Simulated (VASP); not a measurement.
**SnO: single point with PBEsol**

Crystal: SnO.

```
Sn O
1.0
     3.68460    0.00000    0.00000
     0.00000    3.68460    0.00000
     0.00000    0.00000    4.30008
Sn O
2 2
Cartesian
  1.8423 0.0000 3.1359
  0.0000 1.8423 1.1642
  0.0000 0.0000 0.0000
  1.8423 1.8423 0.0000
```

* Program: VASP 6.6.1
* Task: single point
* Functional: PBEsol
* Potentials or basis: VASP PAW PBE potentials, release 64 (Sn_d, O)
* Cutoff: 520 eV
* k mesh: 7 × 7 × 6
* Occupations: fermi-dirac, width 0.05 eV
* Spin: no spin polarisation

```json
{
  "Pressure": "10.3 GPa",
  "Largest force": "0.097 eV/Å",
  "Band gap on the k mesh": "zero (bands 20 and 21 overlap by 0.85 eV)"
}
```

Forces in eV/Å, atoms in the order of the input:
```
Sn   0.000  0.000 -0.097
Sn   0.000  0.000  0.097
O    0.000  0.000  0.000
O    0.000  0.000  0.000
```

Levels at points of the mesh, in eV from the Fermi level:
```
           k point  band 16  band 17  band 18  band 19  band 20  band 21  band 22  band 23  band 24  band 25
(0.00, 0.00, 0.00)    -6.98    -3.88    -3.42    -3.42     0.16     3.04     4.06     4.06     6.11     6.46
(0.00, 0.00, 0.50)    -4.04    -3.44    -3.44    -2.46    -1.81     1.86     1.93     1.93     3.25     7.77
```

Wall time 28 s on 1 thread of Intel(R) Xeon(R) 6975P-C (Granite Rapids) (shared host), peak memory 0.19 GiB.

Caveat: the cell stands under pressure; the PAW data sets were made with another functional, which shifts forces and pressure a little; spin-orbit coupling is left out, which moves the levels of the heavy elements.
